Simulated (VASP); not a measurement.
Crystal: I.

```
I
1.0
     6.21588    0.00000    0.00000
    -3.10794    5.38311    0.00000
     0.00000    0.00000    3.05335
I
3
Cartesian
  0.0000 0.0000 0.0000
  0.0000 3.5887 1.5267
  3.1079 1.7944 1.5267
```

| Property | Result |
| --- | --- |
| Program | VASP 6.6.1 |
| Task | relaxation of cell and atoms |
| Functional | PBEsol |
| Potentials or basis | VASP PAW PBE potentials, release 64 (I) |
| Cutoff | 500 eV |
| k mesh | 3 × 3 × 6 |
| Occupations | gaussian, width 0.1 eV |
| Spin | no spin polarisation |

At the start: pressure 0.8 GPa; volume 34.06 Å³/atom.

Question: How do energy, volume and symmetry change on relaxing?

Answer: Over 7 steps the energy falls by 121.2 meV/atom and the volume is 45.27 Å³/atom (+32.9 %); space group P6/mmm (No. 191, to 0.1 Å) before and after.

Step by step:
| step | energy change (eV) | largest force (eV/Å) | pressure (GPa) | volume (Å³) |
| --- | --- | --- | --- | --- |
| 1 | 0.0000 | 0.0000 | 0.82 | 102.17 |
| 2 | -0.0402 | 0.0000 | 0.40 | 104.75 |
| 3 | -0.1872 | 0.0000 | -0.35 | 112.54 |
| 4 | -0.3544 | 0.0000 | 0.50 | 128.10 |
| 5 | -0.3526 | 0.0000 | 0.81 | 130.08 |
| 6 | -0.3582 | 0.0000 | -0.51 | 140.08 |
| 7 | -0.3637 | 0.0000 | -0.01 | 135.80 |

Final structure:
```
I
1.0
     7.42479    0.00000    0.00000
    -3.71240    6.43006    0.00000
     0.00000    0.00000    2.84442
I
3
Direct
  0.00000 0.00000 0.00000
  0.33333 0.66667 0.50000
  0.66667 0.33333 0.50000
```

Caveat: the k points lie up to 0.37 Å⁻¹ apart in the final cell, too coarse for converged energies and pressures of a metal; the volume moved by over 15 % at a fixed basis, so the end points are rough; the PAW data sets were made with another functional, which shifts forces and pressure a little; an odd number of electrons without spin polarisation forces a metal; a magnetic or distorted state may lie lower.

Cost: the PBEsol cell relaxation behind this (3 atoms in its input) took 3.5 min of wall time on one MPI rank of Intel Xeon 8481C. Launch command: `mpirun -np 1 vasp_std > vasp.out`. The host was shared with other jobs.
